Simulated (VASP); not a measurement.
# InSb in VASP: single point with PBE+D3(BJ)

Aim: the single point of InSb with PBE+D3(BJ).

Program: VASP 6.6.1. These are calculated values, not measurements. Logs are shortened: lines on timing, memory, paths and dates and some standing lists are left out, and cuts for length are marked.

## Step 1: The cell of the first run

The cell holds a slab with vacuum, 4 atoms: a = 4.645 Å, b = 4.645 Å, c = 19.049 Å, α = 90.00°, β = 90.00°, γ = 120.00°.

## Step 2: Single point, PBE+D3(BJ) (layers slid over each other)

File INCAR:

```
SYSTEM = InSb
  PREC = Accurate
  ENCUT = 400
  EDIFF = 1E-6
  ISMEAR = 0
  SIGMA = 0.05
  LREAL = .FALSE.
  LASPH = .TRUE.
  NELM = 120
  ALGO = Normal
  ISIF = 2
  LWAVE = .FALSE.
  LCHARG = .TRUE.
  LDIPOL = .TRUE.
  IDIPOL = 3
  DIPOL = 0.5 0.5 0.382
  GGA = PE
  IVDW = 12
  LELF = .TRUE.
  LVHAR = .TRUE.
  LVACPOTAV = .TRUE.
  NBANDS = 26
  GGA_COMPAT = .FALSE.
  NELMDL = -8
```

File KPOINTS:

```
Automatic mesh
0
G
  6 6 1
  0 0 0
```

File POSCAR:

```
InSb
1.0
    4.6453220799      0.0000000000      0.0000000000
   -2.3226610400      4.0229669299      0.0000000000
    0.0000000000      0.0000000000     19.0491156800
In Sb
2 2
Direct
    0.3333333333      0.6666666667      0.2768925303
    0.8888888889      0.1111111111      0.5285870404
    0.6666666667      0.3333333333      0.2362314385
    0.5555555556      0.4444444444      0.4879259487
```

Potentials or basis: VASP PAW PBE potentials, release 64 (In_d, Sb).

On the command line:

```console
$ cat potpaw_PBE.64/In_d/POTCAR potpaw_PBE.64/Sb/POTCAR > POTCAR
$ mpirun -np 1 vasp_std > vasp.out
```

OUTCAR:

```text
SYSTEM = InSb
   PREC = Accurate
   ENCUT = 400
   EDIFF = 1E-6
   ISMEAR = 0
   LREAL = .FALSE.
   LASPH = .TRUE.
   NELM = 120
   ISIF = 2
   GGA = PE
   IVDW = 12
   NELMDL = -8
 IVDW          = 12

 ion  position               nearest neighbor table
   1  0.333  0.667  0.277-   3 2.79   3 2.79   3 2.79
   2  0.889  0.111  0.529-   4 2.79   4 2.79   4 2.79
   3  0.667  0.333  0.236-   1 2.79   1 2.79   1 2.79
   4  0.556  0.444  0.488-   2 2.79   2 2.79   2 2.79

  LATTYP: Found a hexagonal cell.
 ALAT       =     4.6453220799
 C/A-ratio  =     4.1007093485

  Lattice vectors:

 A1 = (   4.6453220799,   0.0000000000,   0.0000000000)
 A2 = (  -2.3226610400,   4.0229669299,   0.0000000000)
 A3 = (   0.0000000000,   0.0000000000,  19.0491156800)

Analysis of symmetry for initial positions (statically):
=====================================================================
 Subroutine PRICEL returns:
 Original cell was already a primitive cell.

 Routine SETGRP: Setting up the symmetry group for a
 hexagonal supercell.

 Subroutine GETGRP returns: Found  2 space group operations
 (whereof  2 operations were pure point group operations)
 out of a pool of 24 trial point group operations.

The static configuration has the point symmetry C_1h.

Analysis of symmetry for dynamics (positions and initial velocities):
=====================================================================
 Subroutine PRICEL returns:
 Original cell was already a primitive cell.

 Routine SETGRP: Setting up the symmetry group for a
 hexagonal supercell.

 Subroutine GETGRP returns: Found  2 space group operations
 (whereof  2 operations were pure point group operations)
 out of a pool of 24 trial point group operations.

The dynamic configuration has the point symmetry C_1h.

 Subroutine INISYM returns: Found  2 space group operations
 (whereof  2 operations are pure point group operations),
 and found     1 'primitive' translations

----------------------------------------------------------------------------------------

                                     Primitive cell

  volume of cell :     355.9894

  direct lattice vectors                    reciprocal lattice vectors
     4.645322080  0.000000000  0.000000000     0.215270326  0.124286381  0.000000000
    -2.322661040  4.022966930  0.000000000     0.000000000  0.248572762  0.000000000
     0.000000000  0.000000000 19.049115680     0.000000000  0.000000000  0.052495875

  length of vectors
     4.645322080  4.645322080 19.049115680     0.248572762  0.248572762  0.052495875
[... 70 lines left out ...]
   LASPH  =      T    aspherical Exc in radial PAW
   ENCUT  =  400.0 eV  29.40 Ry    5.42 a.u.   7.58  7.58 31.06*2*pi/ulx,y,z
   NELM   =    120;   NELMIN=  2; NELMDL= -8     # of ELM steps
   EDIFF  = 0.1E-05   stopping-criterion for ELM
   LREAL  =      F    real-space projection
[... 7 lines left out ...]
   TEBEG  =    0.0;   TEEND  =   0.0 temperature during run
   PSTRESS=    0.0 pullay stress
   NELECT =      36.0000    total number of electrons
   NUPDOWN=      -1.0000    fix difference up-down
   EMIN   =  10.00;   EMAX   =-10.00  energy-range for DOS
   EFERMI =   0.00;   METHOD = LEGACY
   ISMEAR =     0;   SIGMA  =   0.05  broadening in eV -4-tet -1-fermi 0-gaus
   EFERMI_NEDOS =   21; number of points for ismear=-14 and -15
   IALGO  =     38    algorithm
   IMIX   =      4    mixing-type and parameters
     AMIX     =   0.40;   BMIX     =  1.00
     AMIX_MAG =   1.60;   BMIX_MAG =  1.00
  volume/ion in A,a.u.               =      89.00       600.58
  Fermi-wavevector in a.u.,A,eV,Ry     =   0.762717  1.441326  7.915011  0.581737
  Thomas-Fermi vector in A             =   1.862240
   LORBIT       =      0    0 simple, 1 ext, 2 COOP (PROOUT), +10 PAW based schemes
   GGA     = PE    functional components
   LHFCALC =     F    Hartree Fock is set to
   AEXX    =    0.0000 exact exchange contribution
   IVDW    =    12    specifies the selected vdW correction
   LEPSILON=     F    determine dielectric tensor
   LRPA    =     F    only Hartree local field effects (RPA)
 non-spin polarized calculation
 Gauss-broadening in eV      SIGMA  =   0.05
  energy-cutoff  :      400.00
  volume of cell :      355.99
 maximum number of plane-waves:      6493
   NGX = 15   NGY = 15   NGZ = 63

 number of electron      36.0000009 magnetization

 dipolmoment           0.000000      0.000000     -0.124821 electrons x Angstroem

 Free energy of the ion-electron system (eV)
  ---------------------------------------------------
  ext. energy  EPLUGINS =         0.00000000
  ---------------------------------------------------
  free energy    TOTEN  =       -12.39585907 eV

  energy without entropy =      -12.39581109  energy(sigma->0) =      -12.39583508

 E-fermi :  -0.8058     XC(G=0):  -4.1889

 val. band max:       -0.9100816512   @ k =   0.3333   0.3333   0.0000
 cond. band min:      -0.7117176844   @ k =   0.0000   0.0000   0.0000
 fundamental gap:      0.1983639667
 Fermi energy:        -0.8058168209

 k-point     1 :       0.0000    0.0000    0.0000
  band No.  band energies     occupation
      1     -15.6846      2.00000
      2     -15.6221      2.00000
      3     -15.6217      2.00000
      4     -15.5493      2.00000
      5     -15.5477      2.00000
      6     -15.1514      2.00000
[... 366 lines left out ...]
     25       4.3199      0.00000
     26       4.8948      0.00000

------------------------ aborting loop because EDIFF is reached ----------------------------------------

 Edisp (eV)   -0.75426

 E8    (eV) :    -0.3724

  FORCE on cell =-STRESS in cart. coord.  units (eV):
  Direction    XX          YY          ZZ          XY          YZ          ZX
  --------------------------------------------------------------------------------------
  -------------------------------------------------------------------------------------
  Total      -0.10100    -0.14248    -0.58166    -0.03593     0.07894    -0.13672
  in kB      -0.45456    -0.64126    -2.61783    -0.16169     0.35527    -0.61534
  external pressure =       -1.24 kB  Pullay stress =        0.00 kB

 VOLUME and BASIS-vectors are now :
 -----------------------------------------------------------------------------
  energy-cutoff  :      400.00
  volume of cell :      355.99
      direct lattice vectors                 reciprocal lattice vectors
     4.645322080  0.000000000  0.000000000     0.215270326  0.124286381  0.000000000
    -2.322661040  4.022966930  0.000000000     0.000000000  0.248572762  0.000000000
     0.000000000  0.000000000 19.049115680     0.000000000  0.000000000  0.052495875

 POSITION                                       TOTAL-FORCE (eV/Angst)
 -----------------------------------------------------------------------------------
     -0.00000      2.68198      5.27456         0.006946     -0.004010      0.145346
      3.87110      0.44700     10.06912         0.016344     -0.009436      0.026507
      2.32266      1.34099      4.50000         0.025412     -0.014672     -0.005473
      1.54844      1.78799      9.29456        -0.048702      0.028118     -0.166380
 -----------------------------------------------------------------------------------
    total drift:                               -0.000091      0.000053     -0.000530

  FREE ENERGIE OF THE ION-ELECTRON SYSTEM (eV)
  ---------------------------------------------------
  free  energy   TOTEN  =       -13.1501157192 eV

  energy  without entropy=      -13.1500677406  energy(sigma->0) =      -13.15009173

 vacuum level on the upper side and lower side of the slab         2.989         4.198
```

stdout:

```text
POSCAR found type information on POSCAR InSb
 POSCAR found :  2 types and       4 ions
 scaLAPACK will be used
 LDA part: xc-table for (Slater+PW92), standard interpolation
 POSCAR, INCAR and KPOINTS ok, starting setup
 FFT: planning ... GRIDC
 FFT: planning ... GRID_SOFT
 FFT: planning ... GRID
 WAVECAR not read
 entering main loop
 -----------------------------------------------------------------------------
|                                                                             |
|           W    W    AA    RRRRR   N    N  II  N    N   GGGG   !!!           |
|           W    W   A  A   R    R  NN   N  II  NN   N  G    G  !!!           |
|           W    W  A    A  R    R  N N  N  II  N N  N  G       !!!           |
|           W WW W  AAAAAA  RRRRR   N  N N  II  N  N N  G  GGG   !            |
|           WW  WW  A    A  R   R   N   NN  II  N   NN  G    G                |
|           W    W  A    A  R    R  N    N  II  N    N   GGGG   !!!           |
|                                                                             |
|     Did not find any points to average over, which means that no vacuum     |
|     field-free region was found. Please increase the size of  your cell     |
|     in the dimension of the dipole correction to obtain accurate            |
|     workfunction values.                                                    |
|                                                                             |
 -----------------------------------------------------------------------------
```

It took 3.2 min on 1 thread of Intel Xeon (Emerald Rapids), shared host; peak memory 0.37 GiB.

Results:

* Free energy: -13.1501 eV
* Largest force: 0.176 eV/Å
* Band gap on the k mesh: 0.20 eV (least direct gap 0.21 eV)
* Dispersion energy per atom: -0.189 eV

Forces on the atoms (eV/Å):
```
In   0.007 -0.004  0.145
In   0.016 -0.009  0.027
Sb   0.025 -0.015 -0.005
Sb  -0.049  0.028 -0.166
```

Caveat: the cell differs from its parent crystal (layers slid over each other); semilocal functionals underestimate gaps, and a narrow one can read as zero; spin-orbit coupling is left out, which moves the levels of the heavy elements.
